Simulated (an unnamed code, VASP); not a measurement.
# One calculation of NbN, two programs

```xyz
2
Lattice="0.0000 2.1945 2.1945 2.1945 0.0000 2.1945 2.1945 2.1945 0.0000" Properties=species:S:1:pos:R:3 pbc="T T T"
Nb    2.1945    2.1945    2.1945
N     0.0000    0.0000    0.0000
```

Alike in both runs: task single point; functional LDA; k mesh 7 × 7 × 7; occupations gaussian, width 0.05 eV; collinear spin; Hubbard terms Nb d U = 3.0 eV.

```csv
,VASP,unnamed code
version,VASP 6.6.1,unnamed code
potentials or method,"VASP PAW LDA potentials, release 64 (Nb_sv, N)","scalar-relativistic, plane waves, PAW"
plane-wave cutoff (eV),600,420
valence electrons in the cell,18,18
```

The unnamed code gave:

```
gap on the k mesh at the Fermi level (eV)                     : none
pressure (GPa)                                                : -5.8
net moment per atom (μB)                                      : 0.04
size of the moment on the site where the two differ most (μB) : 0.05
```

**Question.** What did VASP give for the same quantities?

**Answer.** gap on the k mesh at the Fermi level (eV): none; pressure (GPa): -0.4; net moment per atom (μB): 0.00; size of the moment on the site where the two differ most (μB): 0.00.

LDA's correlation is that of Perdew and Zunger in VASP and of Perdew and Wang (1992) in the unnamed code. Site moments also hang on the region over which each program counts them. The programs project onto different local orbitals, so the same U acts differently, and such runs can settle in different states. A gap of «none» marks a metal or a gap that the smearing closes. The unnamed code's warnings: filled band counts differ across k points, seeded moment not kept, specified occupation not kept, symmetry narrowed by occupation matrices.

Cost of the runs:

|  | VASP | unnamed code |
| --- | --- | --- |
| wall time | not given | 15 s |
| run on | 1 core | 2 threads |
| processor | Intel Xeon 8259CL | Intel Xeon Platinum 8488C (Sapphire Rapids) |
| launch command | `mpirun -np 1 vasp_std > vasp.out` | `dft run input.yaml --threads 2 --pin off --max-ram 3072MiB --backend cpu --events-out ev --progress --plain --runs-dir out` |

Each run was timed once on a shared host, so it is rough. A time includes anything else that the run computed. The unnamed code was a development build. These times show the scale of the cost.
